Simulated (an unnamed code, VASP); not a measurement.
GeSeO in VASP and in the unnamed code

Contents of INCAR:

```
SYSTEM = GeSeO
  PREC = Accurate
  ENCUT = 520
  EDIFF = 1E-6
  ISMEAR = -1
  SIGMA = 0.02
  LREAL = .FALSE.
  LASPH = .TRUE.
  NELM = 60
  ALGO = Normal
  ISIF = 2
  LWAVE = .FALSE.
  LCHARG = .TRUE.
  LDIPOL = .TRUE.
  IDIPOL = 3
  DIPOL = 0.5 0.5 0.312
  GGA = PE
  LELF = .TRUE.
  LVHAR = .TRUE.
  LVACPOTAV = .TRUE.
  NBANDS = 20
```

File KPOINTS:

```
Automatic mesh
0
G
  12 12 1
  0 0 0
```

File POSCAR:

```
GeSeO
1.0
    3.2470623631      0.0000000000      0.0000000000
   -1.6235311816      2.8120384941      0.0000000000
    0.0000000000      0.0000000000     28.8412363048
Ge O Se
1 1 1
Direct
    0.0000000000      0.0000000000      0.3205328989
    0.3333333333      0.6666666667      0.3506166860
    0.6666666667      0.3333333333      0.2650100067
```

Input for the unnamed code:

```yaml
crystal:
  lattice:
    - [3.2470623631, 0.0, 0.0]
    - [-1.6235311816, 2.8120384941, 0.0]
    - [0.0, 0.0, 28.8412363048]
  atoms:
    - { symbol: Ge, position: [0.0, 0.0, 0.3205328989] }
    - { symbol: O, position: [0.3333333333, 0.6666666667, 0.350616686] }
    - { symbol: Se, position: [0.6666666667, 0.3333333333, 0.2650100067] }
  periodic: [true, true, false]
kpoints:
  mp_grid: { grid: [12, 12, 1] }
  band_path:
    path:
      - [0, 0, 0]
      - [0.5, 0, 0]
      - [0.3333333333333, 0.3333333333333, 0]
      - [0, 0, 0]
    npoints: 10
hamiltonian:
  xc: pbe
scf:
  occupations: { method: fermi_dirac, width: 0.02 }
  n_extra_bands: 4
output:
  forces: true
  stress: true
  eigenvalues: true
```

Alike in both runs: task single point; functional PBE; k mesh 12 × 12 × 1; occupations fermi-dirac, width 0.02 eV; no spin polarisation.

|  | VASP | unnamed code |
| --- | --- | --- |
| version | VASP 6.6.1 | unnamed code |
| potentials or method | VASP PAW PBE potentials, release 64 (Ge_d, O, Se) | plane waves, PAW |
| plane-wave cutoff (eV) | 520 | 420 |
| valence electrons in the cell | 26 | 36 |

The unnamed code gave:

* rms of the force components (eV/Å): 0.222

Problem. Estimate VASP's values.

Solution. rms of the force components (eV/Å): 0.236.

Atom by atom the forces differ by 0.014 eV/Å (rms over components). VASP's potentials hold 26 valence electrons a cell and the unnamed code's 36, so a difference there can come from the potentials and not from the codes.

How long it took:

|  | VASP | unnamed code |
| --- | --- | --- |
| wall time | not given | 5 s |
| run on | 1 core | 4 threads |
| processor | Intel Xeon Platinum 8259CL (Skylake/Cascade Lake) | Arm Neoverse V2 |
| launch command | `mpirun -np 1 vasp_std > vasp.out` | `dft run input.yaml --threads 4 --pin off --max-ram 5529MiB --backend cpu --events-out ev --progress --plain --runs-dir out` |

Each time is that of a single run on a shared host, so it is rough. A time includes anything else that the run computed. The unnamed code was a development build. These times show the scale of the cost.
